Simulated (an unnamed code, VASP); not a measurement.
# Two plane-wave programs on CsI

```
Cs I
1.0
     0.00000    3.90508    3.90508
     3.90508    0.00000    3.90508
     3.90508    3.90508    0.00000
Cs I
1 1
Direct
  0.00000 0.00000 0.00000
  0.50000 0.50000 0.50000
```

Alike in both runs: task single point; functional LDA; k mesh 6 × 6 × 6; occupations gaussian, width 0.05 eV; no spin polarisation.

|  | VASP | unnamed code |
| --- | --- | --- |
| version | VASP 6.6.1 | unnamed code |
| potentials or method | VASP PAW LDA potentials, release 64 (Cs_sv, I), cutoff 500 eV | scalar-relativistic, plane waves, PAW |
| valence electrons in the cell | 16 | 26 |

```csv
,VASP,unnamed code,unnamed code less VASP
gap on the k mesh at the Fermi level (eV),3.54,3.54,-0.005
least direct gap on the mesh (eV),3.54,3.54,-0.005
pressure (GPa),-1.3,-1.3,-0.03
```

LDA's correlation is that of Perdew and Zunger in VASP and of Perdew and Wang (1992) in the unnamed code. VASP's potentials hold 16 valence electrons a cell and the unnamed code's 26, so a difference there can come from the potentials and not from the codes.

Spin-orbit coupling is off throughout.
